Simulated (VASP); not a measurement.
Input of a VASP 6.6.1 run:

File INCAR:

```
PREC     = Accurate       # precision mode
ENCUT    = 600            # plane-wave cutoff, eV
EDIFF    = 1E-6           # SCF threshold, eV
ISMEAR   = 0              # smearing method
SIGMA    = 0.1            # smearing width, eV
LREAL    = F              # projectors in reciprocal space
LASPH    = T              # aspherical terms in the spheres
NELM     = 80             # most SCF steps
ALGO     = Normal         # electronic algorithm
ISIF     = 3              # what is computed and relaxed
LWAVE    = F              # write WAVECAR
LCHARG   = F              # write CHGCAR
GGA      = PE             # functional
IBRION   = 2              # ionic algorithm
NSW      = 90             # ionic steps
EDIFFG   = -0.04          # ionic threshold
```

Contents of KPOINTS:

```
Automatic mesh
0
Gamma
  4 4 4
```

Contents of POSCAR:

```
BeGa3
1.0
    3.8764716015      0.0000000000      0.0000000000
    0.0000000000      3.8764716015      0.0000000000
    0.0000000000      0.0000000000      3.8366268840
Be Ga
1 3
Direct
    0.0000000000      0.0000000000      0.0000000000
    0.0000000000      0.5000000000      0.5000000000
    0.5000000000      0.0000000000      0.5000000000
    0.5000000000      0.5000000000      0.0000000000
```

Potentials or basis: VASP PAW PBE potentials, release 64 (Be, Ga_d).

The run is started by

```bash
$ cat potpaw_PBE.64/Be/POTCAR potpaw_PBE.64/Ga_d/POTCAR > POTCAR
$ mpirun -np 1 vasp_std > vasp.out
```

Question: What does it give for the space group after relaxing (to 0.1 Å)?

Answer: P4/mmm (No. 123).

Question: Predict the relaxed volume.

Answer: 16.23 Å³/atom.

Question: What does it give for the band gap on the k mesh?

Answer: Zero (an odd number of electrons rules out a gap without spin polarisation).

Final structure:
```xyz
4
Lattice="4.3582 0.0000 0.0000 0.0000 4.3582 0.0000 0.0000 0.0000 3.4189" Properties=species:S:1:pos:R:3 pbc="T T T"
Be    0.0000    0.0000    0.0000
Ga    0.0000    2.1791    1.7094
Ga    2.1791    0.0000    1.7094
Ga    2.1791    2.1791    0.0000
```

Caveat: the k points lie up to 0.46 Å⁻¹ apart in the final cell, too coarse for converged energies and pressures of a metal.

Timing: the PBE cell relaxation behind this (4 atoms in its input) took 1.7 min (wall time) on one MPI rank of Intel Xeon 6975P-C (Granite Rapids). The host was shared, so the time is rough.
